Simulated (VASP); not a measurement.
Set up this calculation in VASP 6.6.1, as the native input.

```
Task                   : single point
Functional             : LDA
Potentials or basis    : VASP PAW PBE potentials, release 64 (Eu, O)
Cutoff                 : 600 eV
k mesh                 : 10 × 10 × 5
Occupations            : gaussian, width 0.05 eV
Spin                   : collinear spin, antiferromagnetic start
Starting moments       : [7.0, -7.0, 0.0, 0.0] μB
Hubbard terms          : Eu f U = 6.0 eV
Dipole correction      : no
Further INCAR settings : ALGO = Normal; EDIFF = 1e-06; NBANDS = 35
```

The structure of EuO lies in POSCAR:

```
EuO
1.0
    0.0000000000      2.5719519658      2.5719519658
    5.1439039316      2.5719519658      2.5719519658
    5.1439039316      5.1439039316      0.0000000000
Eu O
2 2
Direct
    0.5000000000      0.5000000000      0.0000000000
    0.5000000000      0.5000000000      0.5000000000
    0.0000000000      0.0000000000      0.0000000000
    0.0000000000      0.0000000000      0.5000000000
```

The input as run:

INCAR

```
SYSTEM = EuO
PREC     = Accurate       ! precision mode
ENCUT    = 600            ! plane-wave cutoff, eV
EDIFF    = 1E-6           ! SCF threshold, eV
ISMEAR   = 0              ! smearing method
SIGMA    = 0.05           ! smearing width, eV
LREAL    = .False.        ! projectors in reciprocal space
LASPH    = .True.         ! aspherical terms in the spheres
NELM     = 200            ! most SCF steps
ALGO     = Normal         ! electronic algorithm
ISIF     = 2              ! what is computed and relaxed
LWAVE    = .False.        ! write WAVECAR
LCHARG   = .False.        ! write CHGCAR
ISPIN    = 2              ! spin polarisation
MAGMOM   = 7 -7 0 0       ! initial moments
LORBIT   = 11             ! projections on sites
LMAXMIX  = 6              ! l up to which the mixer works
LDAU     = .True.         ! DFT+U
LDAUTYPE = 2            
LDAUL    = 3 -1           ! shell
LDAUU    = 6 0            ! U, eV
LDAUJ    = 0 0          
LDAUPRINT= 1            
GGA      = CA             ! functional
NBANDS   = 35             ! bands
GGA_COMPAT= .False.
```

KPOINTS

```
Automatic mesh
0
Gamma
  10 10 5
  0 0 0
```

Potentials or basis: VASP PAW PBE potentials, release 64 (Eu, O).

Command:

```sh
$ cat potpaw_PBE.64/Eu/POTCAR potpaw_PBE.64/O/POTCAR > POTCAR
$ mpirun -np 1 vasp_std > vasp.out
```

Results of the run:

```
Pressure                                              : -6.8 GPa
Band gap on the k mesh                                : 0.22 eV
Net moment                                            : 0.00 μB per cell
Site moments                                          : Eu +6.71, -6.71; O +0.03, -0.03 μB
Valence electrons inside the program's atomic spheres : Eu 14.88; O 4.92
```

Caveat: the cell stands under tension; the PAW data sets were made with another functional, which shifts forces and pressure a little; spin-orbit coupling is left out, which moves the levels of the heavy elements.

Wall time 25 min on 1 thread of Oxide Virtual Turin-like Processor, with other jobs on the host, peak memory 0.42 GiB.
